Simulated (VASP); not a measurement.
Input of a VASP 6.6.1 run:

Contents of INCAR:

```
  PREC = Accurate
  ENCUT = 600
  EDIFF = 1E-6
  ISMEAR = 0
  SIGMA = 0.01
  LREAL = False
  LASPH = True
  NELM = 120
  ALGO = Normal
  ISIF = 2
  LWAVE = False
  LCHARG = False
  GGA = PE
  NBANDS = 28
  GGA_COMPAT = False
```

Contents of KPOINTS:

```
Automatic mesh
0
Gamma
  4 4 3
```

POSCAR

```
SnO
1.0
    3.7986000000      0.0000000000      0.0000000000
    0.0000000000      3.7986000000      0.0000000000
    0.0000000000      0.0000000000      4.8408000000
Sn O
2 2
Direct
    0.5000000000      0.0000000000      0.2369000000
    0.0000000000      0.5000000000      0.7631000000
    0.0000000000      0.0000000000      0.0000000000
    0.5000000000      0.5000000000      0.0000000000
```

Potentials or basis: VASP PAW PBE potentials, release 64 (Sn_d, O).

The run is started by

```console
$ cat potpaw_PBE.64/Sn_d/POTCAR potpaw_PBE.64/O/POTCAR > POTCAR
$ mpirun -np 1 vasp_std > vasp.out
```

Problem. What does it give for the pressure?

Solution. 5.1 GPa.

Problem. Estimate the band gap on the k mesh.

Solution. 0.07 eV (least direct gap 1.98 eV).

Problem. Predict the largest force.

Solution. 0.587 eV/Å.

Forces in eV/Å, atoms in the order of the input:
```
Sn   0.000  0.000  0.587
Sn   0.000  0.000 -0.587
O    0.000  0.000  0.000
O    0.000  0.000  0.000
```

Caveat: the k points lie up to 0.43 Å⁻¹ apart; semilocal functionals underestimate gaps, and a narrow one can read as zero; spin-orbit coupling is left out, which moves the levels of the heavy elements. A k mesh can miss the band edges.

Cost: the PBE single point behind this (4 atoms in its input) needed 26 s of wall time on one MPI rank of Intel Xeon 8481C. The host was shared with other jobs, which can slow a run.
